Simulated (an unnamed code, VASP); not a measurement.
# AlH7: VASP beside the unnamed code

```xyz
8
Lattice="-2.0968 2.1048 2.7868 2.0968 -2.1048 2.7868 2.0968 2.1048 -2.7868" Properties=species:S:1:pos:R:3 pbc="T T T"
Al    2.0968    0.0000    0.0000
H     1.0484    1.0524   -1.3934
H     1.0484    1.0524    1.3934
H     1.0484   -1.0524    1.3934
H    -1.0484    1.0524    1.3934
H     2.0968    0.0000    1.9223
H     0.0000    2.1048    0.8646
H     0.0000    2.1048    0.0000
```

Alike in both runs: functional PBE; k mesh 5 × 5 × 5; occupations gaussian, width 0.2 eV; no spin polarisation.

The unnamed code relaxed the structure, and its values are those at the end. VASP's run is a single point on that final structure, the one shown.

```csv
,VASP,unnamed code
version,VASP 6.6.1,unnamed code
potentials or method,"VASP PAW PBE potentials, release 64 (Al, H)","scalar-relativistic, plane waves, PAW"
plane-wave cutoff (eV),500,420
valence electrons in the cell,10,10
```

```tsv
	VASP	unnamed code	unnamed code less VASP
gap on the k mesh at the Fermi level (eV)	none	none	-
pressure (GPa)	-0.5	-0.1	+0.35
rms of the force components (eV/Å)	0.005	0.008	+0.0028
```

A gap of «none» marks a metal or a gap that the smearing closes. The functional is the same, so the differences come from potentials, cutoffs and numerics.

The k mesh is coarse, so the values compare programs but aren't converged.

Run times:

- unnamed code: 14 s of wall time on 1 thread of an Arm Neoverse V2, started by `dft run input.yaml --threads 1 --pin off --max-ram 2560MiB --backend cpu --events-out ev --progress --plain --runs-dir out`.

Each run was timed once on a host shared with other jobs, which can slow it. The unnamed code's time covers its whole relaxation, of 10 steps. The unnamed code was a development build.
